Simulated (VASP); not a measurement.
# KZn16Sn15P32 (a cell with a defect) in VASP: single point with PBEsol

Aim: the single point of KZn16Sn15P32 (a cell with a defect) with PBEsol.

Everything below comes from runs of VASP 6.6.1. Logs are shortened: lines on timing, memory, paths and dates and some standing lists are left out, and cuts for length are marked.

### Step 1. The cell of the first run

The cell holds a defect, 64 atoms: a = 11.244 Å, b = 11.244 Å, c = 11.281 Å, α = 90.00°, β = 90.00°, γ = 90.00°.

### Step 2. Single point, PBEsol

Contents of INCAR:

```
PREC     = Accurate       # precision mode
ENCUT    = 400            # plane-wave cutoff, eV
EDIFF    = 1E-6           # SCF threshold, eV
ISMEAR   = -1             # smearing method
SIGMA    = 0.05           # smearing width, eV
LREAL    = Auto         
LASPH    = T              # aspherical terms in the spheres
NELM     = 120            # most SCF steps
ALGO     = Normal         # electronic algorithm
ISIF     = 2              # what is computed and relaxed
LWAVE    = F              # write WAVECAR
LCHARG   = F              # write CHGCAR
GGA      = PS             # functional
NBANDS   = 324            # bands
NELECT   = 572.0        
ISYM     = 0            
GGA_COMPAT= F
```

Contents of KPOINTS:

```
Automatic mesh
0
Gamma
  1 1 1
  0.25 0.25 0.25
```

Contents of POSCAR:

```
KZn16Sn15P32
1.0
   11.2438260000     -0.0002370000     -0.0000500000
   -0.0002370000     11.2438260000     -0.0000500000
   -0.0000500000     -0.0000500000     11.2809600000
Zn Sn K P
16 15 1 32
Direct
    0.0005210000      0.0004690000      0.0045260000
    0.9997530000      0.4995970000      0.9807550000
    0.4997920000      0.9992340000      0.9814710000
    0.5003840000      0.4999750000      0.0056250000
    0.9979880000      0.2569090000      0.2489400000
    0.0019830000      0.7436680000      0.2486460000
    0.5072670000      0.2369000000      0.2485200000
    0.4931120000      0.7626970000      0.2503830000
    0.2444030000      0.0054320000      0.7516780000
    0.2605330000      0.4870280000      0.7509250000
    0.7554210000      0.9923510000      0.7526140000
    0.7389490000      0.5106220000      0.7486490000
    0.2530050000      0.2539490000      0.5132650000
    0.2541420000      0.7457280000      0.5443610000
    0.7462930000      0.2553410000      0.5438760000
    0.7463000000      0.7450250000      0.5140160000
    0.0005660000      0.9995560000      0.4744170000
    0.0022290000      0.5015580000      0.5049310000
    0.5022500000      0.0015410000      0.5043010000
    0.2603960000      0.9974650000      0.2493410000
    0.2342250000      0.5090320000      0.2472170000
    0.7430820000      0.0031000000      0.2484020000
    0.7679270000      0.4909990000      0.2494850000
    0.2519670000      0.2500080000      0.0145600000
    0.2514220000      0.7494560000      0.9976450000
    0.7491650000      0.2499860000      0.9977330000
    0.7484200000      0.7484430000      0.0137080000
    0.0080990000      0.2439050000      0.7538940000
    0.9926060000      0.7560020000      0.7547870000
    0.4878830000      0.2604710000      0.7505800000
    0.5125390000      0.7391590000      0.7486700000
    0.4992000000      0.4986830000      0.4070740000
    0.1117320000      0.1213920000      0.1359340000
    0.1029310000      0.6228870000      0.1096360000
    0.6079300000      0.1174300000      0.1112320000
    0.6103390000      0.6182130000      0.1417660000
    0.1317650000      0.1196970000      0.6175450000
    0.1316260000      0.6186440000      0.6454080000
    0.6299570000      0.1211360000      0.6443270000
    0.6240320000      0.6121540000      0.6125580000
    0.3897910000      0.3803800000      0.1403610000
    0.3927150000      0.8803430000      0.1126490000
    0.8966670000      0.3765270000      0.1106230000
    0.8890990000      0.8776280000      0.1344260000
    0.3761890000      0.1384940000      0.3804820000
    0.3167160000      0.6930020000      0.3548330000
    0.8375490000      0.1744850000      0.3605840000
    0.8762870000      0.6377650000      0.3806000000
    0.1249410000      0.3633750000      0.3784990000
    0.1628570000      0.8263060000      0.3587790000
    0.6822080000      0.3066620000      0.3535980000
    0.6257400000      0.8626590000      0.3790660000
    0.3684170000      0.1185210000      0.8768190000
    0.3771640000      0.6106020000      0.8760710000
    0.8759750000      0.1106090000      0.8764400000
    0.8661240000      0.6168170000      0.8758910000
    0.3749120000      0.3863570000      0.6136620000
    0.3723150000      0.8803740000      0.6410490000
    0.8714280000      0.3819450000      0.6421060000
    0.8684660000      0.8793860000      0.6169120000
    0.1333930000      0.3811500000      0.8783950000
    0.1241170000      0.8886720000      0.8779100000
    0.6232140000      0.3886270000      0.8772850000
    0.6306930000      0.8795510000      0.8769210000
```

Potentials or basis: VASP PAW PBE potentials, release 64 (Zn, Sn_d, K_sv, P).

Run with:

```sh
$ cat potpaw_PBE.64/Zn/POTCAR potpaw_PBE.64/Sn_d/POTCAR potpaw_PBE.64/K_sv/POTCAR potpaw_PBE.64/P/POTCAR > POTCAR
$ mpirun -np 1 vasp_std > vasp.out
```

OUTCAR:

```text
PREC = Accurate
   ENCUT = 400
   EDIFF = 1E-6
   ISMEAR = -1
   LREAL = Auto
   LASPH = T
   NELM = 120
   ISIF = 2
   GGA = PS
   NELECT = 572.0
   ISYM = 0

 ion  position               nearest neighbor table
   1  0.001  0.000  0.005-  62 2.36  55 2.36  33 2.37  44 2.37
   2  1.000  0.500  0.981-  61 2.32  34 2.32  56 2.32  43 2.32
   3  0.500  0.999  0.981-  64 2.32  53 2.32  35 2.32  42 2.33
   4  0.500  0.500  0.006-  63 2.36  54 2.37  36 2.38  41 2.38
   5  0.998  0.257  0.249-  43 2.35  33 2.36  49 2.37  47 2.39
   6  0.002  0.744  0.249-  44 2.35  34 2.36  48 2.37  50 2.38
[... 12 lines left out ...]
  19  0.502  0.002  0.504-  45 2.52  52 2.52  39 2.52  58 2.52
  20  0.260  0.997  0.249-  42 2.52  33 2.52  45 2.53  50 2.54
  21  0.234  0.509  0.247-  34 2.50  49 2.53  41 2.57  46 2.57  32 3.48
  22  0.743  0.003  0.248-  44 2.52  35 2.52  52 2.53  47 2.54
  23  0.768  0.491  0.249-  43 2.49  48 2.53  51 2.57  36 2.58  32 3.51
  24  0.252  0.250  0.015-  61 2.51  53 2.51  33 2.54  41 2.56
  25  0.251  0.749  0.998-  54 2.51  62 2.51  42 2.52  34 2.53
  26  0.749  0.250  0.998-  63 2.51  55 2.52  35 2.53  43 2.53
  27  0.748  0.748  0.014-  64 2.51  56 2.52  44 2.54  36 2.58
  28  0.008  0.244  0.754-  37 2.50  61 2.52  59 2.52  55 2.52
  29  0.993  0.756  0.755-  60 2.51  56 2.52  62 2.52  38 2.52
  30  0.488  0.260  0.751-  57 2.45  53 2.53  63 2.54  39 2.54
  31  0.513  0.739  0.749-  40 2.44  64 2.52  54 2.54  58 2.55
  32  0.499  0.499  0.407-  40 3.00  57 3.00  51 3.04  46 3.05  21 3.48  23 3.51
  33  0.112  0.121  0.136-   5 2.36   1 2.37  20 2.52  24 2.54
  34  0.103  0.623  0.110-   2 2.32   6 2.36  21 2.50  25 2.53
  35  0.608  0.117  0.111-   3 2.32   7 2.34  22 2.52  26 2.53
  36  0.610  0.618  0.142-   4 2.38   8 2.42  27 2.58  23 2.58
  37  0.132  0.120  0.618-  13 2.35   9 2.35  28 2.50  17 2.57
  38  0.132  0.619  0.645-  14 2.29  10 2.39  29 2.52  18 2.52
  39  0.630  0.121  0.644-  15 2.30  11 2.36  19 2.52  30 2.54
  40  0.624  0.612  0.613-  12 2.31  16 2.31  31 2.44  32 3.00
  41  0.390  0.380  0.140-   4 2.38   7 2.42  24 2.56  21 2.57
  42  0.393  0.880  0.113-   3 2.33   8 2.33  20 2.52  25 2.52
  43  0.897  0.377  0.111-   2 2.32   5 2.35  23 2.49  26 2.53
  44  0.889  0.878  0.134-   6 2.35   1 2.37  22 2.52  27 2.54
  45  0.376  0.138  0.380-   7 2.37  13 2.42  19 2.52  20 2.53
  46  0.317  0.693  0.355-  50 2.29  14 2.33   8 2.44  21 2.57  32 3.05
  47  0.838  0.174  0.361-  51 2.29   5 2.39  15 2.48  22 2.54  17 2.98
  48  0.876  0.638  0.381-   6 2.37  16 2.42  18 2.51  23 2.53
  49  0.125  0.363  0.378-   5 2.37  13 2.43  18 2.52  21 2.53
  50  0.163  0.826  0.359-  46 2.29   6 2.38  14 2.50  20 2.54  17 2.97
  51  0.682  0.307  0.354-  47 2.29  15 2.34   7 2.43  23 2.57  32 3.04
  52  0.626  0.863  0.379-   8 2.37  16 2.43  19 2.52  22 2.53
  53  0.368  0.119  0.877-   3 2.32   9 2.36  24 2.51  30 2.53
  54  0.377  0.611  0.876-   4 2.37  10 2.38  25 2.51  31 2.54
  55  0.876  0.111  0.876-  11 2.36   1 2.36  26 2.52  28 2.52
  56  0.866  0.617  0.876-   2 2.32  12 2.35  29 2.52  27 2.52
  57  0.375  0.386  0.614-  10 2.31  13 2.32  30 2.45  32 3.00
  58  0.372  0.880  0.641-  14 2.29   9 2.37  19 2.52  31 2.55
[... 228 lines left out ...]
  Thomas-Fermi vector in A             =   2.342942
   LORBIT       =      0    0 simple, 1 ext, 2 COOP (PROOUT), +10 PAW based schemes
   GGA     = PS    functional components
   LHFCALC =     F    Hartree Fock is set to
   AEXX    =    0.0000 exact exchange contribution
   IVDW    =     0    specifies the selected vdW correction
   LEPSILON=     F    determine dielectric tensor
   LRPA    =     F    only Hartree local field effects (RPA)
 non-spin polarized calculation
  energy-cutoff  :      400.00
  volume of cell :     1426.18
 maximum number of plane-waves:     25903
 NGX is ok and might be reduce to    80
   NGX = 37   NGY = 37   NGZ = 37

 number of electron     572.0000014 magnetization

 Free energy of the ion-electron system (eV)
  ---------------------------------------------------
  ext. energy  EPLUGINS =         0.00000000
  ---------------------------------------------------
  free energy    TOTEN  =      -278.67575142 eV

  energy without entropy =     -278.67569382  energy(sigma->0) =     -278.67572262

 E-fermi :   5.0222     XC(G=0):  -9.7901

 val. band max:        4.4909452007   @ k =   0.2500   0.2500   0.2500
 cond. band min:       5.5493817095   @ k =  -0.2500  -0.2500   0.2500
 fundamental gap:      1.0584365088
 Fermi energy:         5.0222262801

 k-point     1 :       0.2500    0.2500    0.2500
  band No.  band energies     occupation
      1     -25.1236      2.00000
      2     -17.0367      2.00000
      3     -17.0349      2.00000
      4     -17.0310      2.00000
      5     -17.0287      2.00000
      6     -17.0207      2.00000
[... 290 lines left out ...]
    297       6.4457      0.00000
    298       6.5107      0.00000

 k-point     2 :      -0.2500   -0.2500    0.2500
  band No.  band energies     occupation
      1     -25.1236      2.00000
      2     -17.0367      2.00000
      3     -17.0349      2.00000
      4     -17.0310      2.00000
      5     -17.0287      2.00000
      6     -17.0207      2.00000
[... 290 lines left out ...]
    297       6.4384      0.00000
    298       6.4966      0.00000
 [bands above 298 left out]

------------------------ aborting loop because EDIFF is reached ----------------------------------------

  FORCE on cell =-STRESS in cart. coord.  units (eV):
  Direction    XX          YY          ZZ          XY          YZ          ZX
  --------------------------------------------------------------------------------------
  -------------------------------------------------------------------------------------
  Total        7.2623653      6.4180467     16.5444406     -1.0196488      0.1914577      0.1100608
  in kB        8.1585763      7.2100648     18.5861047     -1.1454784      0.2150845      0.1236428
  external PRESSURE =      11.3182486 kB  Pullay stress =       0.0000000 kB

 VOLUME and BASIS-vectors are now :
 -----------------------------------------------------------------------------
  energy-cutoff  :      400.00
  volume of cell :     1426.18
      direct lattice vectors                 reciprocal lattice vectors
    11.243826000 -0.000237000 -0.000050000     0.088937698  0.000001875  0.000000394
    -0.000237000 11.243826000 -0.000050000     0.000001875  0.088937698  0.000000394
    -0.000050000 -0.000050000 11.280960000     0.000000394  0.000000394  0.088644938

 POSITION                                       TOTAL-FORCE (eV/Angst)
 -----------------------------------------------------------------------------------
      0.00586      0.00527      0.05106        -0.022501     -0.001380      0.001498
     11.24088      5.61710     11.06378        -0.035030      0.002069     -0.005596
      5.61929     11.23505     11.07186        -0.028139     -0.023959     -0.007032
      5.62611      5.62151      0.06341        -0.015642      0.009175     -0.005524
     11.22113      2.88839      2.80822         0.015795     -0.028416      0.008865
      0.02211      8.36166      2.80493         0.008816     -0.035037     -0.008401
[... 56 lines left out ...]
      7.00717      4.36946      9.89657         0.023127      0.010744     -0.044566
      7.09115      9.88933      9.89244         0.022117     -0.006876     -0.007687
 -----------------------------------------------------------------------------------
    total drift:                               -0.000210      0.006430      0.008527

  FREE ENERGIE OF THE ION-ELECTRON SYSTEM (eV)
  ---------------------------------------------------
  free  energy   TOTEN  =      -278.6757514246 eV

  energy  without entropy=     -278.6756938179  energy(sigma->0) =     -278.67572262
```

Run time: 45 min. Hardware: 1 thread of Intel Xeon 8259CL, shared host; peak memory 1.2 GiB.

Results:

```
Free energy   : -278.6758 eV
Largest force : 0.097 eV/Å
```

Forces on the atoms (eV/Å):
```
Zn  -0.023 -0.001  0.001
Zn  -0.035  0.002 -0.006
Zn  -0.028 -0.024 -0.007
Zn  -0.016  0.009 -0.006
Zn   0.016 -0.028  0.009
Zn   0.009 -0.035 -0.008
Zn   0.006 -0.032 -0.007
Zn   0.011 -0.030  0.008
Zn   0.015 -0.007  0.014
Zn   0.016 -0.022 -0.006
Zn   0.018 -0.009 -0.010
Zn   0.007 -0.010 -0.002
Zn  -0.004  0.027  0.022
Zn  -0.022 -0.011  0.001
Zn  -0.016 -0.013  0.012
Zn  -0.005  0.020 -0.009
Sn  -0.013 -0.001 -0.016
Sn   0.002 -0.055  0.004
Sn  -0.002 -0.051  0.002
Sn  -0.051  0.002 -0.011
Sn  -0.079  0.024  0.010
Sn  -0.057  0.008  0.011
Sn  -0.055  0.018 -0.020
Sn  -0.022 -0.045 -0.025
Sn   0.005 -0.045  0.003
Sn   0.002 -0.041 -0.002
Sn  -0.014 -0.042  0.009
Sn  -0.039  0.002  0.027
Sn  -0.037  0.003 -0.019
Sn  -0.065  0.001 -0.019
Sn  -0.057 -0.004  0.012
K   -0.007  0.006 -0.006
P    0.027  0.014  0.023
P    0.051  0.022  0.045
P    0.051  0.052  0.065
P    0.063  0.032  0.011
P   -0.004 -0.008 -0.043
P   -0.051  0.011 -0.056
P   -0.018 -0.015 -0.071
P   -0.001 -0.003 -0.010
P    0.036  0.033  0.003
P   -0.002  0.046 -0.059
P    0.006  0.015 -0.039
P   -0.012  0.018 -0.019
P   -0.003 -0.016 -0.051
P    0.057 -0.011 -0.060
P   -0.010 -0.036 -0.065
P    0.006 -0.017 -0.060
P    0.009  0.024  0.057
P    0.014 -0.010  0.057
P    0.064  0.006  0.041
P    0.003  0.029  0.054
P    0.027  0.039  0.011
P    0.021  0.062  0.050
P    0.032  0.056  0.055
P    0.004  0.044  0.068
P    0.031 -0.018  0.029
P    0.030 -0.001  0.068
P    0.002  0.018  0.053
P    0.034 -0.009  0.048
P    0.000 -0.005 -0.060
P    0.027  0.010 -0.054
P    0.023  0.011 -0.045
P    0.022 -0.007 -0.008
```

Caveat: the cell carries a net charge on a neutralising background, which shifts energy and pressure; the cell is charged against a uniform background, so pressure and absolute levels hang on convention; the PAW data sets were made with another functional, which shifts forces and pressure a little; spin-orbit coupling is left out, which moves the levels of the heavy elements.
